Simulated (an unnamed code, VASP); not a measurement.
## One calculation of Al3InAs4, two programs

```
CELL_PARAMETERS angstrom
0.00000 2.91712 -2.91712
-2.92002 -5.83483 -2.91771
-5.84017 2.91755 2.91755
ATOMIC_POSITIONS crystal
In 0.74924 0.49848 0.24896
Al 0.99793 0.99586 0.99498
Al 0.25003 0.50006 0.75027
Al 0.50257 0.00514 0.50522
As 0.31948 0.63895 0.45634
As 0.55161 0.10322 0.18375
As 0.81398 0.62796 0.92172
As 0.06516 0.13033 0.68875
```

Alike in both runs: functional PBE; k mesh 8 × 8 × 4; occupations gaussian, width 0.02 eV; no spin polarisation.

The unnamed code relaxed the structure, and its values are those at the end. VASP's run is a single point on that final structure, the one shown.

|  | VASP | unnamed code |
| --- | --- | --- |
| version | VASP 6.6.1 | unnamed code |
| potentials or method | VASP PAW PBE potentials, release 64 (In_d, Al, As) | scalar-relativistic, plane waves, PAW |
| plane-wave cutoff (eV) | 500 | 420 |
| valence electrons in the cell | 42 | 82 |

|  | VASP | unnamed code | unnamed code less VASP |
| --- | --- | --- | --- |
| gap on the k mesh at the Fermi level (eV) | 1.02 | 1.02 | -0.002 |
| least direct gap on the mesh (eV) | 1.02 | 1.02 | -0.002 |
| pressure (GPa) | 0.1 | 0.0 | -0.13 |

VASP's potentials hold 42 valence electrons a cell and the unnamed code's 82, so a difference there can come from the potentials and not from the codes.

How long it took:

- unnamed code: 115 s of wall time on 4 threads of an AMD EPYC 7R43 (Zen 3), started by `dft run input.yaml --threads 4 --pin off --max-ram 12288MiB --backend cpu --events-out ev --progress --plain --runs-dir out`.

Each run was timed once on a shared host, so it is rough. The unnamed code's time covers its whole relaxation, of 4 steps. The unnamed code was a development build.
